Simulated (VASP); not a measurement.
# B63BrN63 (a cell with a defect) in VASP: single point with PBE

Aim: the single point of B63BrN63 (a cell with a defect) with PBE.

Everything below comes from runs of VASP 6.6.1. Logs are shortened: lines on timing, memory, paths and dates and some standing lists are left out, and cuts for length are marked.

### Step 1. The cell of the first run

The cell holds a defect, 127 atoms: a = 9.953 Å, b = 9.953 Å, c = 12.991 Å, α = 90.00°, β = 90.00°, γ = 120.00°.

### Step 2. Single point, PBE

INCAR reads:

```
PREC     = Accurate       # precision mode
ENCUT    = 520            # plane-wave cutoff, eV
EDIFF    = 1E-6           # SCF threshold, eV
ISMEAR   = 0              # smearing method
SIGMA    = 0.01           # smearing width, eV
LREAL    = Auto         
LASPH    = T              # aspherical terms in the spheres
NELM     = 100            # most SCF steps
ALGO     = Normal         # electronic algorithm
ISIF     = 2              # what is computed and relaxed
LWAVE    = F              # write WAVECAR
LCHARG   = F              # write CHGCAR
GGA      = PE             # functional
NBANDS   = 324            # bands
NELECT   = 512.0
```

KPOINTS reads:

```
Automatic mesh
0
Gamma
  1 1 1
  0.25 0.25 0.25
```

POSCAR reads:

```
B63BrN63
1.0
    9.9533750500     -0.0000000029      0.0000000000
   -4.9766875225      8.6198756414      0.0000000000
    0.0000000000      0.0000000000     12.9909657500
B N Br
63 63 1
Direct
    0.0840327473      0.1641683302      0.1219481927
    0.1635782693      0.0880864686      0.3734674928
    0.0850796105      0.1665194132      0.6293037304
    0.1672796927      0.0823631425      0.8760365593
    0.0841203036      0.4144451496      0.1185053819
    0.1410037106      0.3290647323      0.3609217045
[... 119 lines left out ...]
    0.9183940391      0.8331795547      0.6266786374
    0.3455692423      0.4692865071      0.4078032564
```

Potentials or basis: VASP PAW PBE potentials, release 64 (B, N, Br).

On the command line:

```bash
> cat potpaw_PBE.64/B/POTCAR potpaw_PBE.64/N/POTCAR potpaw_PBE.64/Br/POTCAR > POTCAR
> mpirun -np 1 vasp_std > vasp.out
```

OUTCAR:

```text
PREC = Accurate
   ENCUT = 520
   EDIFF = 1E-6
   ISMEAR = 0
   LREAL = Auto
   LASPH = T
   NELM = 100
   ISIF = 2
   GGA = PE
   NELECT = 512.0

 ion  position               nearest neighbor table
   1  0.084  0.164  0.122-  69 1.44  65 1.44 112 1.44
   2  0.164  0.088  0.373-  76 1.43  64 1.44  80 1.45
   3  0.085  0.167  0.629- 114 1.44  67 1.44  71 1.44
   4  0.167  0.082  0.876-  66 1.44  78 1.44  82 1.44
   5  0.084  0.414  0.119-  73 1.43  69 1.44 116 1.44
   6  0.141  0.329  0.361-  68 1.40  64 1.41 127 1.90
[... 118 lines left out ...]
 125  0.834  0.916  0.876-  63 1.44  51 1.44  47 1.44
 126  0.918  0.833  0.627-  15 1.44  62 1.44  58 1.44
 127  0.346  0.469  0.408-   6 1.90  22 1.90

  LATTYP: Found a hexagonal cell.
 ALAT       =     9.9533750500
 C/A-ratio  =     1.3051819795

  Lattice vectors:

 A1 = (   9.9533750500,  -0.0000000029,   0.0000000000)
 A2 = (  -4.9766875225,   8.6198756414,   0.0000000000)
 A3 = (   0.0000000000,   0.0000000000,  12.9909657500)

Analysis of symmetry for initial positions (statically):
=====================================================================
 Subroutine PRICEL returns:
 Original cell was already a primitive cell.

 Routine SETGRP: Setting up the symmetry group for a
 hexagonal supercell.

 Subroutine GETGRP returns: Found  1 space group operations
 (whereof  1 operations were pure point group operations)
 out of a pool of 24 trial point group operations.

The static configuration has the point symmetry C_1 .

Analysis of symmetry for dynamics (positions and initial velocities):
=====================================================================
 Subroutine PRICEL returns:
 Original cell was already a primitive cell.

 Routine SETGRP: Setting up the symmetry group for a
 hexagonal supercell.

 Subroutine GETGRP returns: Found  1 space group operations
 (whereof  1 operations were pure point group operations)
 out of a pool of 24 trial point group operations.

The dynamic configuration has the point symmetry C_1 .

 Subroutine INISYM returns: Found  1 space group operations
 (whereof  1 operations are pure point group operations),
 and found     1 'primitive' translations

[... 259 lines left out ...]
   EDIFFG = 0.1E-04   stopping-criterion for IOM
   NSW    =      0    number of steps for IOM
   IBRION =     -1    ionic relax: 0-MD 1-quasi-New 2-CG
   NFREE  =      0    steps in history (QN), initial steepest desc. (CG)
   ISIF   =      2    stress and relaxation
   ISYM   =      2    0-nonsym 1-usesym 2-fastsym
   POTIM  = 0.5000    time-step for ionic-motion
   TEBEG  =    0.0;   TEEND  =   0.0 temperature during run
   PSTRESS=    0.0 pullay stress
   NELECT =     512.0000    total number of electrons
   NUPDOWN=      -1.0000    fix difference up-down
   EMIN   =  10.00;   EMAX   =-10.00  energy-range for DOS
   EFERMI =   0.00;   METHOD = LEGACY
   ISMEAR =     0;   SIGMA  =   0.01  broadening in eV -4-tet -1-fermi 0-gaus
   EFERMI_NEDOS =   21; number of points for ismear=-14 and -15
   IALGO  =     38    algorithm
   IMIX   =      4    mixing-type and parameters
     AMIX     =   0.40;   BMIX     =  1.00
     AMIX_MAG =   1.60;   BMIX_MAG =  1.00
  volume/ion in A,a.u.               =       8.78        59.23
  Fermi-wavevector in a.u.,A,eV,Ry     =   1.263166  2.387038 21.709310  1.595589
  Thomas-Fermi vector in A             =   2.396537
   LORBIT       =      0    0 simple, 1 ext, 2 COOP (PROOUT), +10 PAW based schemes
   GGA     = PE    functional components
   LHFCALC =     F    Hartree Fock is set to
   AEXX    =    0.0000 exact exchange contribution
   IVDW    =     0    specifies the selected vdW correction
   LEPSILON=     F    determine dielectric tensor
   LRPA    =     F    only Hartree local field effects (RPA)
 non-spin polarized calculation
 Gauss-broadening in eV      SIGMA  =   0.01
  energy-cutoff  :      520.00
  volume of cell :     1114.58
 maximum number of plane-waves:     29993
 NGX is ok and might be reduce to    80

 number of electron     512.0000008 magnetization

 Free energy of the ion-electron system (eV)
  ---------------------------------------------------
  ext. energy  EPLUGINS =         0.00000000
  ---------------------------------------------------
  free energy    TOTEN  =     -1095.48105170 eV

  energy without entropy =    -1095.48105170  energy(sigma->0) =    -1095.48105170

 E-fermi :   4.7938     XC(G=0): -10.2904

 val. band max:        4.6646663451   @ k =   0.5000   0.2500   0.2500
 cond. band min:       6.8422995028   @ k =  -0.2500  -0.2500   0.2500
 fundamental gap:      2.1776331577
 Fermi energy:         4.7938052150

 k-point     1 :       0.2500    0.2500    0.2500
  band No.  band energies     occupation
      1     -15.3269      2.00000
      2     -15.0887      2.00000
      3     -15.0297      2.00000
      4     -15.0169      2.00000
      5     -14.9641      2.00000
      6     -14.7994      2.00000
[... 1615 lines left out ...]
    267       7.5941      0.00000
    268       7.6942      0.00000
 [bands above 268 left out]

------------------------ aborting loop because EDIFF is reached ----------------------------------------

  FORCE on cell =-STRESS in cart. coord.  units (eV):
  Direction    XX          YY          ZZ          XY          YZ          ZX
  --------------------------------------------------------------------------------------
  -------------------------------------------------------------------------------------
  Total      102.5466615     83.9264560     37.6291590      1.8063128      0.1078880     -0.0563203
  in kB      147.4074053    120.6414810     54.0906609      2.5965144      0.1550853     -0.0809585
  external PRESSURE =     107.3798490 kB  Pullay stress =       0.0000000 kB

 VOLUME and BASIS-vectors are now :
 -----------------------------------------------------------------------------
  energy-cutoff  :      520.00
  volume of cell :     1114.58
      direct lattice vectors                 reciprocal lattice vectors
     9.953375050 -0.000000003  0.000000000     0.100468434  0.058005477  0.000000000
    -4.976687522  8.619875641  0.000000000     0.000000000  0.116010954  0.000000000
     0.000000000  0.000000000 12.990965750     0.000000000  0.000000000  0.076976571

 POSITION                                       TOTAL-FORCE (eV/Angst)
 -----------------------------------------------------------------------------------
      0.01939      1.41511      1.58422        -0.017427      0.014732     -0.001715
      1.18978      0.75929      4.85170         0.051428     -0.003488     -0.005365
      0.01811      1.43538      8.17526        -0.021603      0.012870      0.003295
      1.25510      0.70996     11.38056         0.023750     -0.012861     -0.000788
     -1.22528      3.57247      1.53950        -0.025173      0.014229     -0.004344
     -0.23419      2.83650      4.68872         0.083796      0.062133      0.011755
[... 119 lines left out ...]
      4.99465      7.18190      8.14116         0.026924     -0.012739     -0.000091
      1.10409      4.04519      5.29776        -0.065020     -0.036030     -0.074274
 -----------------------------------------------------------------------------------
    total drift:                                0.004754      0.013105     -0.006158

  FREE ENERGIE OF THE ION-ELECTRON SYSTEM (eV)
  ---------------------------------------------------
  free  energy   TOTEN  =     -1095.4810517042 eV

  energy  without entropy=    -1095.4810517042  energy(sigma->0) =    -1095.48105170
```

Run time: 2.2 h. Hardware: 1 thread of AMD EPYC 7R13 (Zen 3), shared host; peak memory 2 GiB.

Results:

```yaml
Free_energy: -1095.4811 eV
Largest_force: 0.105 eV/Å
```

Forces on the atoms (eV/Å):
```
B   -0.017  0.015 -0.002
B    0.051 -0.003 -0.005
B   -0.022  0.013  0.003
B    0.024 -0.013 -0.001
B   -0.025  0.014 -0.004
B    0.084  0.062  0.012
B   -0.021  0.019  0.001
B    0.023 -0.013  0.002
B   -0.023  0.016 -0.001
B    0.031  0.000 -0.011
B   -0.023  0.013 -0.001
B    0.023 -0.013  0.000
B   -0.023  0.014  0.001
B    0.017 -0.014 -0.007
B   -0.024  0.013 -0.002
B    0.022 -0.012  0.000
B   -0.023  0.013  0.001
B    0.038 -0.019  0.010
B   -0.023  0.016  0.003
B    0.023 -0.013  0.000
B   -0.020  0.016 -0.001
B    0.002 -0.017  0.003
B   -0.021  0.017  0.008
B    0.023 -0.013  0.001
B   -0.019  0.010  0.018
B   -0.023  0.013  0.000
B    0.023 -0.014  0.003
B   -0.022  0.010  0.000
B    0.034 -0.045 -0.012
B   -0.023  0.013 -0.002
B    0.024 -0.014  0.000
B   -0.025  0.014  0.000
B   -0.011 -0.022 -0.005
B   -0.024  0.014  0.000
B    0.023 -0.013  0.000
B   -0.024  0.014  0.001
B    0.012 -0.012  0.002
B   -0.025  0.018  0.004
B    0.023 -0.012  0.000
B   -0.027  0.010  0.003
B    0.006 -0.022  0.002
B   -0.023  0.012 -0.008
B    0.022 -0.012  0.001
B   -0.025  0.015 -0.004
B    0.045  0.007 -0.010
B   -0.023  0.009  0.002
B    0.023 -0.012  0.001
B   -0.031  0.014 -0.003
B    0.020 -0.012  0.013
B   -0.024  0.012  0.000
B    0.023 -0.012  0.001
B   -0.025  0.018 -0.003
B    0.014 -0.003 -0.007
B   -0.024  0.013  0.001
B    0.023 -0.014  0.001
B   -0.025  0.013  0.002
B    0.016 -0.020 -0.003
B   -0.027  0.011  0.004
B    0.023 -0.012  0.000
B   -0.022  0.008 -0.003
B    0.028 -0.024 -0.008
B   -0.023  0.011  0.003
B    0.022 -0.013 -0.001
N   -0.020  0.002  0.019
N    0.020 -0.013  0.001
N   -0.023  0.012  0.000
N    0.022 -0.013  0.002
N   -0.029  0.018  0.034
N    0.027 -0.015  0.000
N   -0.021  0.012  0.000
N    0.022 -0.019 -0.003
N   -0.014  0.009 -0.010
N    0.021 -0.019  0.003
N   -0.022  0.011  0.000
N    0.017 -0.016  0.003
N   -0.011  0.013  0.023
N    0.028 -0.015  0.000
N   -0.021  0.012  0.000
N    0.022 -0.013 -0.001
N   -0.058  0.020  0.019
N    0.023 -0.010 -0.002
N   -0.022  0.012  0.001
N    0.025 -0.013 -0.002
N    0.020 -0.010  0.004
N   -0.022  0.013  0.000
N    0.020 -0.017  0.001
N   -0.042  0.019  0.015
N    0.026 -0.015 -0.006
N   -0.022  0.012  0.000
N    0.023 -0.016  0.000
N   -0.023  0.027 -0.045
N    0.027 -0.007  0.000
N   -0.022  0.012 -0.001
N    0.024 -0.012  0.002
N   -0.024  0.013 -0.004
N    0.032 -0.010  0.001
N   -0.022  0.013 -0.001
N    0.024 -0.010 -0.001
N   -0.008  0.024  0.040
N    0.019 -0.010 -0.001
N   -0.022  0.011  0.000
N    0.025 -0.014 -0.002
N    0.006 -0.031  0.040
N    0.021 -0.012  0.000
N   -0.022  0.011  0.000
N    0.029 -0.014  0.006
N   -0.031  0.012  0.030
N    0.026 -0.016 -0.001
N   -0.023  0.013 -0.001
N    0.021 -0.013 -0.001
N   -0.001  0.014 -0.030
N    0.029 -0.015  0.002
N   -0.021  0.012 -0.001
N    0.022 -0.009 -0.005
N   -0.032  0.034 -0.008
N    0.027 -0.019 -0.001
N   -0.022  0.011  0.000
N    0.020 -0.011 -0.002
N   -0.020  0.015 -0.010
N    0.023 -0.016 -0.003
N   -0.021  0.011  0.001
N    0.024 -0.012 -0.002
N   -0.039  0.000 -0.034
N    0.020 -0.011  0.002
N   -0.022  0.012  0.000
N    0.027 -0.013  0.000
Br  -0.065 -0.036 -0.074
```

Caveat: the cell carries a net charge on a neutralising background, which shifts energy and pressure; the cell is charged against a uniform background, so pressure and absolute levels hang on convention.
